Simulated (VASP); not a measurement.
Here is a VASP 6.6.1 calculation.

Contents of INCAR:

```
SYSTEM = Al
ALGO = Normal
DIPOL = 0.5 0.5 0.666
EDIFF = 1E-6
ENCUT = 400
GGA = PE
GGA_COMPAT = .FALSE.
IDIPOL = 3
ISIF = 2
ISMEAR = 1
IVDW = 12
LASPH = .TRUE.
LCHARG = .FALSE.
LDIPOL = .TRUE.
LREAL = .FALSE.
LWAVE = .FALSE.
NBANDS = 14
NELM = 120
NELMDL = -8
PREC = Accurate
SIGMA = 0.1
```

Contents of KPOINTS:

```
k-points
0
G
  15 15 1
  0 0 0
```

POSCAR

```
Al
1.0
    2.9361876875      0.0000000000      0.0000000000
   -1.4680938438      2.5428131277      0.0000000000
    0.0000000000      0.0000000000     28.5689838006
Al
4
Direct
    0.6666666667      0.3333333333      0.5449795977
    0.3333333333      0.6666666667      0.6255473261
    0.0000000000      1.0000000000      0.7062515099
    0.6666666667      0.3333333333      0.7879346468
```

Potentials or basis: VASP PAW PBE potentials, release 64 (Al).

Run with:

```bash
$ cat potpaw_PBE.64/Al/POTCAR > POTCAR
$ mpirun -np 1 vasp_std > vasp.out
```

Task: Predict the largest force.

Result: 0.194 eV/Å.

Task: What does it give for the dispersion energy per atom?

Result: -0.241 eV.

Forces in eV/Å, atoms in the order of the input:
```
Al   0.000  0.000  0.110
Al   0.000  0.000  0.141
Al   0.000  0.000 -0.057
Al   0.000  0.000 -0.194
```

Cost: the PBE+D3(BJ) single point behind this (4 atoms in its input) took 89 s on one MPI rank of Intel Xeon 8481C. The host was shared with other jobs.
